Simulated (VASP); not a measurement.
# LaFeGe (P-6m2) in VASP: notebook

LaFeGe is run at these levels: PBE; tasks: single point.

Program: VASP 6.6.1. These are calculated values, not measurements. Logs are shortened: lines on timing, memory, paths and dates and some standing lists are left out, and cuts for length are marked.

**1. The cell of the first run**

Symmetry: P-6m2, No. 187, hexagonal system. The conventional cell has a = 4.232 Å, b = 4.232 Å, c = 4.286 Å, α = 90.00°, β = 90.00°, γ = 120.00°. Within 4.3 Å of La (site symmetry -6m2) lie 6 Ge at 3.25 Å and 6 Fe at 3.25 Å and 8 La at 4.23 to 4.29 Å. Within 3.3 Å of Ge (site symmetry -6m2) lie 3 Fe at 2.44 Å and 6 La at 3.25 Å. Fe (site symmetry -6m2) has 3 Ge at 2.44 Å and 6 La at 3.25 Å within 3.3 Å.

**2. Single point, PBE**

The input, INCAR:

```
ALGO = Normal
EDIFF = 1E-6
ENCUT = 690
GGA = PE
GGA_COMPAT = False
ISIF = 2
ISMEAR = -1
LASPH = True
LCHARG = True
LELF = True
LMAXMIX = 6
LREAL = False
LVHAR = True
LWAVE = False
NBANDS = 28
NELM = 200
PREC = Accurate
SIGMA = 0.05
```

The input, KPOINTS:

```
k-points
0
Gamma
  7 7 6
```

The input, POSCAR:

```
LaFeGe
1.0
    4.2318077991      0.0000000000      0.0000000000
   -2.1159038996      3.6648530580      0.0000000000
    0.0000000000      0.0000000000      4.2857840000
La Ge Fe
1 1 1
Direct
    0.0000000000      0.0000000000      0.0000000000
    0.6666666667      0.3333333333      0.5000000000
    0.3333333333      0.6666666667      0.5000000000
```

Potentials or basis: VASP PAW PBE potentials, release 64 (La, Ge_d, Fe_sv).

Launch:

```bash
$ cat potpaw_PBE.64/La/POTCAR potpaw_PBE.64/Ge_d/POTCAR potpaw_PBE.64/Fe_sv/POTCAR > POTCAR
$ mpirun -np 1 vasp_std > vasp.out
```

OUTCAR:

```text
EDIFF = 1E-6
   ENCUT = 690
   GGA = PE
   ISIF = 2
   ISMEAR = -1
   LASPH = True
   LREAL = False
   NELM = 200
   PREC = Accurate

 ion  position               nearest neighbor table
   1  0.000  0.000  0.000-   2 3.25   2 3.25   2 3.25   2 3.25   2 3.25   2 3.25
   2  0.667  0.333  0.500-   3 2.44   3 2.44   3 2.44   1 3.25   1 3.25   1 3.25   1 3.25   1 3.25
                             1 3.25
   3  0.333  0.667  0.500-   2 2.44   2 2.44   2 2.44

  LATTYP: Found a hexagonal cell.
 ALAT       =     4.2318077991
 C/A-ratio  =     1.0127548801

  Lattice vectors:

 A1 = (   4.2318077991,   0.0000000000,   0.0000000000)
 A2 = (  -2.1159038996,   3.6648530580,   0.0000000000)
 A3 = (   0.0000000000,   0.0000000000,   4.2857840000)

Analysis of symmetry for initial positions (statically):
=====================================================================
 Subroutine PRICEL returns:
 Original cell was already a primitive cell.

 Routine SETGRP: Setting up the symmetry group for a
 hexagonal supercell.

 Subroutine GETGRP returns: Found 12 space group operations
 (whereof 12 operations were pure point group operations)
 out of a pool of 24 trial point group operations.

The static configuration has the point symmetry D_3h.

Analysis of symmetry for dynamics (positions and initial velocities):
=====================================================================
 Subroutine PRICEL returns:
 Original cell was already a primitive cell.

 Routine SETGRP: Setting up the symmetry group for a
 hexagonal supercell.

 Subroutine GETGRP returns: Found 12 space group operations
 (whereof 12 operations were pure point group operations)
 out of a pool of 24 trial point group operations.

The dynamic configuration has the point symmetry D_3h.

 Subroutine INISYM returns: Found 12 space group operations
 (whereof 12 operations are pure point group operations),
 and found     1 'primitive' translations

----------------------------------------------------------------------------------------

                                     Primitive cell

  volume of cell :      66.4680

  direct lattice vectors                    reciprocal lattice vectors
     4.231807799  0.000000000  0.000000000     0.236305628  0.136431118  0.000000000
    -2.115903900  3.664853058  0.000000000     0.000000000  0.272862236  0.000000000
     0.000000000  0.000000000  4.285784000     0.000000000  0.000000000  0.233329538

  length of vectors
     4.231807799  4.231807799  4.285784000     0.272862236  0.272862236  0.233329538

  position of ions in fractional coordinates (direct lattice)
     0.000000000  0.000000000  0.000000000
     0.666666667  0.333333333  0.500000000
     0.333333333  0.666666667  0.500000000

  ion indices of the primitive-cell ions
   primitive index   ion index
                 1           1
                 2           2
                 3           3

----------------------------------------------------------------------------------------

 KPOINTS: k-points

Automatic generation of k-mesh.
 Grid dimensions read from file:
 generate k-points for:    7    7    6

 Generating k-lattice:

  Cartesian coordinates                     Fractional coordinates (reciprocal lattice)
     0.033757947  0.019490160  0.000000000     0.142857143  0.000000000  0.000000000
     0.000000000  0.038980319  0.000000000     0.000000000  0.142857143  0.000000000
     0.000000000  0.000000000  0.038888256     0.000000000  0.000000000  0.166666667

  Length of vectors
     0.038980319  0.038980319  0.038888256

  Shift w.r.t. Gamma in fractional coordinates (k-lattice)
     0.000000000  0.000000000  0.000000000

 Subroutine IBZKPT returns following result:
 ===========================================

 Found     32 irreducible k-points:

 Following reciprocal coordinates:
            Coordinates               Weight
  0.000000  0.000000  0.000000      1.000000
  0.142857 -0.000000  0.000000      6.000000
  0.285714  0.000000  0.000000      6.000000
  0.428571 -0.000000  0.000000      6.000000
  0.142857  0.142857  0.000000      6.000000
  0.285714  0.142857  0.000000     12.000000
[... 16 lines left out ...]
  0.428571  0.142857  0.333333     12.000000
  0.285714  0.285714  0.333333     12.000000
 [... further k-points ...]
   k-points           NKPTS =     32   k-points in BZ     NKDIM =     32   number of bands    NBANDS=     28
   number of dos      NEDOS =    301   number of ions     NIONS =      3
   total plane-waves  NPLWV =  51840
   dimension x,y,z NGX =    36 NGY =   36 NGZ =   40
   dimension x,y,z NGXF=    72 NGYF=   72 NGZF=   80
   ions per type =               1   1   1
   NGX,Y,Z   is equivalent  to a cutoff of  14.14, 14.14, 15.52 a.u.
   NGXF,Y,Z  is equivalent  to a cutoff of  28.29, 28.29, 31.03 a.u.
 SYSTEM =  unknown system
   PREC   = accura    normal or accurate (medium, high low for compatibility)
   ISTART =      0    job   : 0-new  1-cont  2-samecut
   ICHARG =      2    charge: 1-file 2-atom 10-const
   ISPIN  =      1    spin polarized calculation?
   LNONCOLLINEAR =      F non collinear calculations
   LSORBIT =      F    spin-orbit coupling
   LASPH  =      T    aspherical Exc in radial PAW
   ENCUT  =  690.0 eV  50.71 Ry    7.12 a.u.   9.06  9.06  9.18*2*pi/ulx,y,z
   NELM   =    200;   NELMIN=  2; NELMDL= -5     # of ELM steps
   EDIFF  = 0.1E-05   stopping-criterion for ELM
   LREAL  =      F    real-space projection
   EDIFFG = 0.1E-04   stopping-criterion for IOM
   NSW    =      0    number of steps for IOM
   IBRION =     -1    ionic relax: 0-MD 1-quasi-New 2-CG
   NFREE  =      0    steps in history (QN), initial steepest desc. (CG)
   ISIF   =      2    stress and relaxation
   ISYM   =      2    0-nonsym 1-usesym 2-fastsym
   POTIM  = 0.5000    time-step for ionic-motion
   TEBEG  =    0.0;   TEEND  =   0.0 temperature during run
   PSTRESS=    0.0 pullay stress
   NELECT =      41.0000    total number of electrons
   NUPDOWN=      -1.0000    fix difference up-down
   EMIN   =  10.00;   EMAX   =-10.00  energy-range for DOS
   EFERMI =   0.00;   METHOD = LEGACY
   ISMEAR =    -1;   SIGMA  =   0.05  broadening in eV -4-tet -1-fermi 0-gaus
   EFERMI_NEDOS =   21; number of points for ismear=-14 and -15
   IALGO  =     38    algorithm
   IMIX   =      4    mixing-type and parameters
     AMIX     =   0.40;   BMIX     =  1.00
     AMIX_MAG =   1.60;   BMIX_MAG =  1.00
  volume/ion in A,a.u.               =      22.16       149.52
  Fermi-wavevector in a.u.,A,eV,Ry     =   1.393580  2.633484 26.423396  1.942065
  Thomas-Fermi vector in A             =   2.517212
   LORBIT       =      0    0 simple, 1 ext, 2 COOP (PROOUT), +10 PAW based schemes
   GGA     = PE    functional components
   LHFCALC =     F    Hartree Fock is set to
   AEXX    =    0.0000 exact exchange contribution
   IVDW    =     0    specifies the selected vdW correction
   LEPSILON=     F    determine dielectric tensor
   LRPA    =     F    only Hartree local field effects (RPA)
 non-spin polarized calculation
  energy-cutoff  :      690.00
  volume of cell :       66.47
 maximum number of plane-waves:      2756
   NGX = 19   NGY = 19   NGZ = 19

 number of electron      40.9999986 magnetization

 Free energy of the ion-electron system (eV)
  ---------------------------------------------------
  ext. energy  EPLUGINS =         0.00000000
  ---------------------------------------------------
  free energy    TOTEN  =       -18.64877080 eV

  energy without entropy =      -18.61518043  energy(sigma->0) =      -18.63197562

 E-fermi :   8.0228     XC(G=0): -10.7848

 val. band max:        7.9633477801   @ k =   0.1429   0.1429   0.5000
 cond. band min:       8.0417666987   @ k =   0.1429   0.1429   0.0000
 fundamental gap:      0.0784189186
 Fermi energy:         8.0228286180

 k-point     1 :       0.0000    0.0000    0.0000
  band No.  band energies     occupation
      1     -78.1853      2.00000
      2     -44.3260      2.00000
      3     -44.3260      2.00000
      4     -44.1902      2.00000
      5     -24.3411      2.00000
      6     -15.8328      2.00000
[... 20 lines left out ...]
     27      10.4907      0.00000
     28      10.4954      0.00000

 k-point     2 :       0.1429   -0.0000    0.0000
  band No.  band energies     occupation
      1     -78.1853      2.00000
      2     -44.3261      2.00000
      3     -44.3260      2.00000
      4     -44.1901      2.00000
      5     -24.3348      2.00000
      6     -15.8324      2.00000
[... 20 lines left out ...]
     27      10.4585      0.00000
     28      10.5055      0.00000

 k-point     3 :       0.2857    0.0000    0.0000
  band No.  band energies     occupation
      1     -78.1853      2.00000
      2     -44.3264      2.00000
      3     -44.3260      2.00000
      4     -44.1902      2.00000
      5     -24.3204      2.00000
      6     -15.8313      2.00000
[... 20 lines left out ...]
     27      10.5004      0.00000
     28      10.5287      0.00000

 k-point     4 :       0.4286   -0.0000    0.0000
  band No.  band energies     occupation
      1     -78.1853      2.00000
      2     -44.3267      2.00000
      3     -44.3261      2.00000
      4     -44.1902      2.00000
      5     -24.3088      2.00000
      6     -15.8305      2.00000
[... 578 lines left out ...]
     27      10.5348      0.00000
     28      10.5787      0.00000

 k-point    23 :       0.4286    0.1429    0.3333
  band No.  band energies     occupation
      1     -78.1853      2.00000
      2     -44.3267      2.00000
      3     -44.3262      2.00000
      4     -44.1904      2.00000
      5     -24.2955      2.00000
      6     -15.8279      2.00000
[... 20 lines left out ...]
     27      10.5355      0.00000
     28      10.5709      0.00000

 k-point    24 :       0.2857    0.2857    0.3333
  band No.  band energies     occupation
      1     -78.1853      2.00000
      2     -44.3266      2.00000
      3     -44.3264      2.00000
      4     -44.1904      2.00000
      5     -24.2941      2.00000
      6     -15.8278      2.00000
[... 20 lines left out ...]
     27      10.5282      0.00000
     28      10.5509      0.00000

 [... further k-points ...]

------------------------ aborting loop because EDIFF is reached ----------------------------------------

  FORCE on cell =-STRESS in cart. coord.  units (eV):
  Direction    XX          YY          ZZ          XY          YZ          ZX
  --------------------------------------------------------------------------------------
  -------------------------------------------------------------------------------------
  Total       -1.9884644     -1.9884644     -1.0587565      0.0000000      0.0000000      0.0000000
  in kB      -47.9309039    -47.9309039    -25.5207769      0.0000000      0.0000000      0.0000000
  external PRESSURE =     -40.4608616 kB  Pullay stress =       0.0000000 kB

 VOLUME and BASIS-vectors are now :
 -----------------------------------------------------------------------------
  energy-cutoff  :      690.00
  volume of cell :       66.47
      direct lattice vectors                 reciprocal lattice vectors
     4.231807799  0.000000000  0.000000000     0.236305628  0.136431118  0.000000000
    -2.115903900  3.664853058  0.000000000     0.000000000  0.272862236  0.000000000
     0.000000000  0.000000000  4.285784000     0.000000000  0.000000000  0.233329538

 POSITION                                       TOTAL-FORCE (eV/Angst)
 -----------------------------------------------------------------------------------
      0.00000      0.00000      0.00000        -0.000000      0.000000      0.000000
      2.11590      1.22162      2.14289         0.000000      0.000000      0.000000
     -0.00000      2.44324      2.14289         0.000000      0.000000      0.000000
 -----------------------------------------------------------------------------------
    total drift:                                0.000000     -0.000000     -0.000000

  FREE ENERGIE OF THE ION-ELECTRON SYSTEM (eV)
  ---------------------------------------------------
  free  energy   TOTEN  =       -18.6487708001 eV

  energy  without entropy=      -18.6151804306  energy(sigma->0) =      -18.63197562
```

Run time: 84 s. Hardware: 1 thread of Intel Xeon Platinum 8375C at 2.90GHz (Ice Lake), shared host; peak memory 0.3 GiB.

What came out:

```
Free energy            : -18.6488 eV
Pressure               : -4.0 GPa
Band gap on the k mesh : zero (an odd number of electrons rules out a gap without spin polarisation)
```

Caveat: the cell stands under tension; spin-orbit coupling is left out, which moves the levels of the heavy elements; the run has no spin polarisation.

(Continued in part 2 of 2.)

The gap in the log of VASP goes by the Fermi energy; the results here count the filled bands.